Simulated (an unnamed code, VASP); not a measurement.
# One calculation of P, two programs

The input POSCAR:

```
P
1.0
    2.9143083515      0.0000000000      0.0000000000
    0.0000000000     30.9356150036      0.0000000000
    0.0000000000      0.0000000000      4.6320847100
P
4
Direct
    0.0000000000      0.9702614300      0.5921507200
    0.0000000000      0.0297385700      0.4078492800
    0.5000000000      0.0297385700      0.0921507200
    0.5000000000      0.9702614300      0.9078492800
```

File INCAR.step1:

```
PREC = Accurate
ENCUT = 520
ISMEAR = 0
SIGMA = 0.05
LREAL = F
LASPH = T
NELM = 80
NBANDS = 18
GGA = PE
ALGO = Normal
EDIFF = 1E-4
LWAVE = T
LCHARG = F
```

File INCAR.step2:

```
PREC = Accurate
ENCUT = 520
EDIFF = 1E-6
ISMEAR = 0
SIGMA = 0.05
LREAL = F
LASPH = T
NELM = 80
ALGO = Normal
ISIF = 2
LWAVE = F
LCHARG = F
METAGGA = R2SCAN
LMIXTAU = T
NBANDS = 18
ISTART = 1
```

KPOINTS

```
Automatic mesh
0
Gamma
  8 1 6
```

Input for the unnamed code:

```yaml
crystal:
  lattice:
    - [2.9143083515, 0.0, 0.0]
    - [0.0, 30.9356150036, 0.0]
    - [0.0, 0.0, 4.63208471]
  atoms:
    - { symbol: P, position: [0.0, 0.97026143, 0.59215072] }
    - { symbol: P, position: [0.0, 0.02973857, 0.40784928] }
    - { symbol: P, position: [0.5, 0.02973857, 0.09215072] }
    - { symbol: P, position: [0.5, 0.97026143, 0.90784928] }
basis:
  ecutwfc: 500
kpoints:
  mp_grid: { grid: [8, 1, 6] }
hamiltonian:
  xc: r2scan
scf:
  occupations: { method: gaussian, width: 0.05 }
output:
  forces: true
  stress: true
  eigenvalues: true
```

Change from the starting cell: strain -0.1125 x Voigt [1, 1, 0, 0, 0, 0], atoms carried along.

Alike in both runs: task single point; functional r2SCAN; k mesh 8 × 1 × 6; occupations gaussian, width 0.05 eV; no spin polarisation.

```csv
,VASP,unnamed code
version,VASP 6.6.1,unnamed code
potentials or method,"VASP PAW PBE potentials, release 64 (P)","scalar-relativistic, plane waves, PAW"
plane-wave cutoff (eV),520,500
valence electrons in the cell,20,20
```

|  | VASP | unnamed code | unnamed code less VASP |
| --- | --- | --- | --- |
| gap on the k mesh at the Fermi level (eV) | 1.07 | 1.02 | -0.042 |
| least direct gap on the mesh (eV) | 1.17 | 1.12 | -0.043 |
| rms of the force components (eV/Å) | 1.743 | 1.823 | +0.0798 |

VASP's potentials were made for PBE, not for r2SCAN. Atom by atom the forces differ by 0.097 eV/Å (rms over components). The functional is the same, so the differences come from potentials, cutoffs and numerics.

How long it took:

- unnamed code: 22 s of wall time on 1 thread of an Arm Neoverse V2, started by `dft run input.yaml --threads 1 --pin off --max-ram 2560MiB --backend cpu --events-out ev --progress --plain --runs-dir out`.

Each time is that of a single run on a shared host, so it is rough. A run may also have computed things that aren't shown. The unnamed code was a development build. These times show the scale of the cost.
